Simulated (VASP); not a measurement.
# TaAs3 (Fm-3m) in VASP: single point with PBE

Aim: the single point of TaAs3 with PBE.

Everything below comes from runs of VASP 6.6.1. Logs are shortened: lines on timing, memory, paths and dates and some standing lists are left out, and cuts for length are marked.

## (1) The cell of the first run

Symmetry: Fm-3m, No. 225, cubic system. The conventional cell has a = 6.603 Å, b = 6.603 Å, c = 6.603 Å, α = 90.00°, β = 90.00°, γ = 90.00°. Within 3.8 Å of Ta (site symmetry m-3m) lie 14 As at 2.86 to 3.30 Å. As (site symmetry -43m) has 4 Ta at 2.86 Å and 10 As at 2.86 to 3.30 Å within 3.8 Å. As (site symmetry m-3m) has 8 As at 2.86 Å and 6 Ta at 3.30 Å within 3.8 Å.

The cell was generated, and may not be a known phase.

## (2) Single point, PBE

Input file INCAR:

```
SYSTEM = TaAs3
PREC = Accurate
ENCUT = 500
EDIFF = 1E-6
ISMEAR = 0
SIGMA = 0.2
LREAL = .FALSE.
LASPH = .TRUE.
NELM = 120
ALGO = Normal
ISIF = 2
LWAVE = .FALSE.
LCHARG = .TRUE.
GGA = PE
LELF = .TRUE.
LVHAR = .TRUE.
NBANDS = 21
GGA_COMPAT = .FALSE.
```

Input file KPOINTS:

```
Automatic mesh
0
G
  5 5 5
  0 0 0
```

Input file POSCAR:

```
TaAs3
1.0
    0.0000000000      3.3015708106      3.3015708106
    3.3015708106      0.0000000000      3.3015708106
    3.3015708106      3.3015708106      0.0000000000
Ta As
1 3
Direct
    0.0000000000      0.0000000000      0.0000000000
    0.2500000000      0.2500000000      0.2500000000
    0.7500000000      0.7500000000      0.7500000000
    0.5000000000      0.5000000000      0.5000000000
```

Potentials or basis: VASP PAW PBE potentials, release 64 (Ta_pv, As).

On the command line:

```
$ cat potpaw_PBE.64/Ta_pv/POTCAR potpaw_PBE.64/As/POTCAR > POTCAR
$ mpirun -np 1 vasp_std > vasp.out
```

OUTCAR:

```text
SYSTEM = TaAs3
   PREC = Accurate
   ENCUT = 500
   EDIFF = 1E-6
   ISMEAR = 0
   LREAL = .FALSE.
   LASPH = .TRUE.
   NELM = 120
   ISIF = 2
   GGA = PE

 ion  position               nearest neighbor table
   1  0.000  0.000  0.000-   2 2.86   3 2.86   3 2.86   3 2.86   3 2.86   2 2.86   2 2.86   2 2.86

   2  0.250  0.250  0.250-   1 2.86   4 2.86   1 2.86   1 2.86   1 2.86   4 2.86   4 2.86   4 2.86

   3  0.750  0.750  0.750-   1 2.86   4 2.86   4 2.86   4 2.86   4 2.86   1 2.86   1 2.86   1 2.86

   4  0.500  0.500  0.500-   2 2.86   3 2.86   2 2.86   2 2.86   2 2.86   3 2.86   3 2.86   3 2.86

  LATTYP: Found a face centered cubic cell.
 ALAT       =     6.6031416212

  Lattice vectors:

 A1 = (   0.0000000000,   3.3015708106,   3.3015708106)
 A2 = (   3.3015708106,   0.0000000000,   3.3015708106)
 A3 = (   3.3015708106,   3.3015708106,   0.0000000000)

Analysis of symmetry for initial positions (statically):
=====================================================================
 Subroutine PRICEL returns:
 Original cell was already a primitive cell.

 Routine SETGRP: Setting up the symmetry group for a
 face centered cubic supercell.

 Subroutine GETGRP returns: Found 48 space group operations
 (whereof 48 operations were pure point group operations)
 out of a pool of 48 trial point group operations.

The static configuration has the point symmetry O_h .

Analysis of symmetry for dynamics (positions and initial velocities):
=====================================================================
 Subroutine PRICEL returns:
 Original cell was already a primitive cell.

 Routine SETGRP: Setting up the symmetry group for a
 face centered cubic supercell.

 Subroutine GETGRP returns: Found 48 space group operations
 (whereof 48 operations were pure point group operations)
 out of a pool of 48 trial point group operations.

The dynamic configuration has the point symmetry O_h .

 Subroutine INISYM returns: Found 48 space group operations
 (whereof 48 operations are pure point group operations),
 and found     1 'primitive' translations

----------------------------------------------------------------------------------------

                                     Primitive cell

  volume of cell :      71.9767

[... 74 lines left out ...]
   LASPH  =      T    aspherical Exc in radial PAW
   ENCUT  =  500.0 eV  36.75 Ry    6.06 a.u.   8.51  8.51  8.51*2*pi/ulx,y,z
   NELM   =    120;   NELMIN=  2; NELMDL= -5     # of ELM steps
   EDIFF  = 0.1E-05   stopping-criterion for ELM
   LREAL  =      F    real-space projection
   EDIFFG = 0.1E-04   stopping-criterion for IOM
   NSW    =      0    number of steps for IOM
   IBRION =     -1    ionic relax: 0-MD 1-quasi-New 2-CG
   NFREE  =      0    steps in history (QN), initial steepest desc. (CG)
   ISIF   =      2    stress and relaxation
   ISYM   =      2    0-nonsym 1-usesym 2-fastsym
   POTIM  = 0.5000    time-step for ionic-motion
   TEBEG  =    0.0;   TEEND  =   0.0 temperature during run
   PSTRESS=    0.0 pullay stress
   NELECT =      26.0000    total number of electrons
   NUPDOWN=      -1.0000    fix difference up-down
   EMIN   =  10.00;   EMAX   =-10.00  energy-range for DOS
   EFERMI =   0.00;   METHOD = LEGACY
   ISMEAR =     0;   SIGMA  =   0.20  broadening in eV -4-tet -1-fermi 0-gaus
   EFERMI_NEDOS =   21; number of points for ismear=-14 and -15
   IALGO  =     38    algorithm
   IMIX   =      4    mixing-type and parameters
     AMIX     =   0.40;   BMIX     =  1.00
     AMIX_MAG =   1.60;   BMIX_MAG =  1.00
  volume/ion in A,a.u.               =      17.99       121.43
  Fermi-wavevector in a.u.,A,eV,Ry     =   1.165920  2.203269 18.495337  1.359369
  Thomas-Fermi vector in A             =   2.302440
   LORBIT       =      0    0 simple, 1 ext, 2 COOP (PROOUT), +10 PAW based schemes
   GGA     = PE    functional components
   LHFCALC =     F    Hartree Fock is set to
   AEXX    =    0.0000 exact exchange contribution
   IVDW    =     0    specifies the selected vdW correction
   LEPSILON=     F    determine dielectric tensor
   LRPA    =     F    only Hartree local field effects (RPA)
 non-spin polarized calculation
 Gauss-broadening in eV      SIGMA  =   0.20
  energy-cutoff  :      500.00
  volume of cell :       71.98
 maximum number of plane-waves:      1849
 NGX is ok and might be reduce to    36

 number of electron      26.0000000 magnetization

 Free energy of the ion-electron system (eV)
  ---------------------------------------------------
  ext. energy  EPLUGINS =         0.00000000
  ---------------------------------------------------
  free energy    TOTEN  =       -24.35088005 eV

  energy without entropy =      -24.26766843  energy(sigma->0) =      -24.30927424

 E-fermi :   6.8696     XC(G=0): -11.4340

 val. band max:        6.8344833591   @ k =  -0.4000   0.4000   0.0000
 cond. band min:       6.9184292125   @ k =   0.2000   0.2000   0.0000
 fundamental gap:      0.0839458534
 Fermi energy:         6.8695637848

 k-point     1 :       0.0000    0.0000    0.0000
  band No.  band energies     occupation
      1     -28.0559      2.00000
      2     -28.0559      2.00000
      3     -28.0559      2.00000
      4      -7.8763      2.00000
      5      -1.9687      2.00000
      6      -0.5918      2.00000
[... 229 lines left out ...]
     20      11.5103      0.00000
     21      12.6228      0.00000

------------------------ aborting loop because EDIFF is reached ----------------------------------------

  FORCE on cell =-STRESS in cart. coord.  units (eV):
  Direction    XX          YY          ZZ          XY          YZ          ZX
  --------------------------------------------------------------------------------------
  -------------------------------------------------------------------------------------
  Total       -0.1590412     -0.1590412     -0.1590412     -0.0000000      0.0000000      0.0000000
  in kB       -3.5402050     -3.5402050     -3.5402050     -0.0000000      0.0000000      0.0000000
  external PRESSURE =      -3.5402050 kB  Pullay stress =       0.0000000 kB

 VOLUME and BASIS-vectors are now :
 -----------------------------------------------------------------------------
  energy-cutoff  :      500.00
  volume of cell :       71.98
      direct lattice vectors                 reciprocal lattice vectors
     0.000000000  3.301570811  3.301570811    -0.151443064  0.151443064  0.151443064
     3.301570811  0.000000000  3.301570811     0.151443064 -0.151443064  0.151443064
     3.301570811  3.301570811  0.000000000     0.151443064  0.151443064 -0.151443064

 POSITION                                       TOTAL-FORCE (eV/Angst)
 -----------------------------------------------------------------------------------
      0.00000      0.00000      0.00000        -0.000000     -0.000000     -0.000000
      1.65079      1.65079      1.65079        -0.000000     -0.000000     -0.000000
      4.95236      4.95236      4.95236         0.000000      0.000000      0.000000
      3.30157      3.30157      3.30157        -0.000000     -0.000000     -0.000000
 -----------------------------------------------------------------------------------
    total drift:                               -0.000000      0.000000      0.000000

  FREE ENERGIE OF THE ION-ELECTRON SYSTEM (eV)
  ---------------------------------------------------
  free  energy   TOTEN  =       -24.3508800479 eV

  energy  without entropy=      -24.2676684297  energy(sigma->0) =      -24.30927424
```

OSZICAR:

```text
N       E                     dE             d eps       ncg     rms          rms(c)
DAV:   1     0.136560100167E+03    0.13656E+03   -0.11975E+04   420   0.108E+03
DAV:   2    -0.191635829100E+02   -0.15572E+03   -0.15200E+03   512   0.251E+02
DAV:   3    -0.254634495032E+02   -0.62999E+01   -0.61979E+01   547   0.445E+01
DAV:   4    -0.255244701535E+02   -0.61021E-01   -0.60831E-01   475   0.453E+00
DAV:   5    -0.255249025658E+02   -0.43241E-03   -0.43236E-03   506   0.373E-01    0.109E+01
DAV:   6    -0.245436173211E+02    0.98129E+00   -0.54083E+00   450   0.116E+01    0.452E+00
DAV:   7    -0.243829200636E+02    0.16070E+00   -0.11287E+00   450   0.462E+00    0.336E+00
DAV:   8    -0.243529820525E+02    0.29938E-01   -0.13663E-01   460   0.217E+00    0.537E-01
DAV:   9    -0.243509288100E+02    0.20532E-02   -0.12140E-02   478   0.553E-01    0.114E-01
DAV:  10    -0.243508743190E+02    0.54491E-04   -0.95004E-04   509   0.157E-01    0.616E-02
DAV:  11    -0.243508831682E+02   -0.88492E-05   -0.73116E-05   465   0.548E-02    0.178E-02
DAV:  12    -0.243508810479E+02    0.21203E-05   -0.26543E-05   473   0.263E-02    0.755E-03
DAV:  13    -0.243508800479E+02    0.99996E-06   -0.48909E-06   365   0.134E-02
   1 F= -.24350880E+02 E0= -.24309274E+02  d E =-.832116E-01
```

stdout:

```text
POSCAR found type information on POSCAR TaAs
 POSCAR found :  2 types and       4 ions
 scaLAPACK will be used
 LDA part: xc-table for (Slater+PW92), standard interpolation
 POSCAR, INCAR and KPOINTS ok, starting setup
 FFT: planning ... GRIDC
 FFT: planning ... GRID_SOFT
 FFT: planning ... GRID
 WAVECAR not read
 entering main loop
```

Wall time 19 s (1 thread of Intel Xeon 8481C, shared host); peak memory 0.21 GiB.

What came out:

```
Free energy            : -24.3509 eV
Pressure               : -0.4 GPa
Band gap on the k mesh : zero (bands 13 and 14 overlap by 0.88 eV)
```

Caveat: spin-orbit coupling is left out, which moves the levels of the heavy elements.

The gap in the log of VASP goes by the Fermi energy; the results here count the filled bands.